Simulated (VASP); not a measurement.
Here is a VASP 6.6.1 calculation.

INCAR

```
  PREC = Accurate
  ENCUT = 600
  EDIFF = 1E-6
  ISMEAR = 0
  SIGMA = 0.01
  LREAL = False
  LASPH = True
  NELM = 120
  ALGO = Normal
  ISIF = 2
  LWAVE = False
  LCHARG = False
  GGA = PE
  NBANDS = 16
  GGA_COMPAT = False
```

File KPOINTS:

```
regular mesh
0
Gamma
  3 3 3
```

File POSCAR:

```
CuCl
1.0
    0.0000000000      2.6252907700      2.6252907700
    2.6252907700      0.0000000000      2.6252907700
    2.6252907700      2.6252907700      0.0000000000
Cu Cl
1 1
Direct
    0.0000000000      0.0000000000      0.0000000000
    0.2500000000      0.2500000000      0.2500000000
```

Potentials or basis: VASP PAW PBE potentials, release 64 (Cu, Cl).

Command:

```bash
$ cat potpaw_PBE.64/Cu/POTCAR potpaw_PBE.64/Cl/POTCAR > POTCAR
$ mpirun -np 1 vasp_std > vasp.out
```

**Question.** What does it give for the band gap on the k mesh?

**Answer.** 0.73 eV, direct.

**Question.** What does it give for the pressure?

**Answer.** 7.1 GPa.

Caveat: the k points lie up to 0.69 Å⁻¹ apart.

Timing: the PBE single point behind this (2 atoms in its input) took 6.3 s of wall time on one MPI rank of Intel Xeon 6975P-C. The host was shared with other jobs.
